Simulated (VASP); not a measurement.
Set up this calculation in VASP 6.6.1, as the native input.

```yaml
Task: single point
Functional: LDA
Potentials_or_basis: VASP PAW LDA potentials, release 64 (Sc_sv)
Cutoff: 520 eV
k_mesh: 10 × 10 × 14
Occupations: gaussian, width 0.1 eV
Spin: no spin polarisation
Dipole_correction: no
Further_INCAR_settings: ALGO = Normal; EDIFF = 1e-06; NBANDS = 24
```

The structure of Sc lies in POSCAR:

```
Sc
1.0
    4.2909958473     -2.4772509117      0.0023266263
    4.2909958473      2.4772509117      0.0023266263
   -0.0017068429      0.0000000000      3.1475360962
Sc
3
Direct
    0.3333351663      0.3333351663      0.9999999970
    0.0000000000      0.0000000000      0.5000000000
    0.6666648337      0.6666648337      0.0000000030
```

This isn't the form of Sc at room conditions, which is hcp.

These files were run (other wordings do the same):

INCAR

```
ALGO = Normal
EDIFF = 1E-6
ENCUT = 520
GGA = CA
ISIF = 2
ISMEAR = 0
LASPH = True
LCHARG = False
LREAL = False
LWAVE = False
NBANDS = 24
NELM = 100
PREC = Accurate
SIGMA = 0.1
```

KPOINTS

```
k-points
0
Gamma
  10 10 14
```

Potentials or basis: VASP PAW LDA potentials, release 64 (Sc_sv).

Command:

```sh
$ cat potpaw_LDA.64/Sc_sv/POTCAR > POTCAR
$ mpirun -np 1 vasp_std > vasp.out
```

Results of the run:

* Pressure: 0.1 GPa
* Band gap on the k mesh: zero (an odd number of electrons rules out a gap without spin polarisation)

Run time: 7 min on 1 thread of Intel(R) Xeon(R) 6975P-C (Granite Rapids), on a shared host, peak memory 0.38 GiB.
